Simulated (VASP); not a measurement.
Er3Se: single point with PBE

Er3Se:

```
Er Se
1.0
     4.65009    0.00000    0.00000
     0.00000    4.65009    0.00000
     0.00000    0.00000    4.65009
Er Se
3 1
Direct
  0.00000 0.50000 0.50000
  0.50000 0.00000 0.50000
  0.50000 0.50000 0.00000
  0.00000 0.00000 0.00000
```

The cell was generated, and may not be a known phase.

```yaml
Program: VASP 6.6.1
Task: single point
Functional: PBE
Potentials_or_basis: VASP PAW PBE potentials, release 64 (Er, Se)
Cutoff: 690 eV
k_mesh: 10 × 10 × 10
Occupations: gaussian, width 0.1 eV
Spin: no spin polarisation
Dipole_correction: no
Second_try: not_converged
Further_INCAR_settings: ALGO = All; EDIFF = 1e-06; NBANDS = 44
```

| Quantity | Value |
| --- | --- |
| Pressure | 0.2 GPa |
| Band gap on the k mesh | zero (bands 36 and 37 overlap by 0.04 eV) |

Levels at points of the mesh, in eV from the Fermi level:
```
           k point  band 35  band 36  band 37  band 38  band 39  band 40  band 41  band 42
(0.00, 0.00, 0.00)    -0.04    -0.04    -0.02    -0.02    -0.01    -0.01    -0.01     0.01
(0.50, 0.00, 0.00)    -0.07    -0.06    -0.06    -0.02     0.31     0.69     0.79     1.87
(0.50, 0.50, 0.00)    -0.04    -0.04    -0.01     0.01     0.84     0.84     1.14     2.24
(0.50, 0.50, 0.50)    -0.01    -0.01     0.01     0.01     0.01     0.03     1.57     2.15
```

It took 11 min on 4 MPI ranks on Intel(R) Xeon(R) Platinum 8259CL CPU @ 2.50GHz (Skylake/Cascade Lake), with other jobs on the host, peak memory 0.81 GiB a rank.

Caveat: spin-orbit coupling is left out, which moves the levels of the heavy elements; the run has no spin polarisation; semilocal functionals describe open f shells poorly, which spoils levels, moments and volumes. Spin polarisation is off, so any magnetic state and its effect on volume and gap are missing.
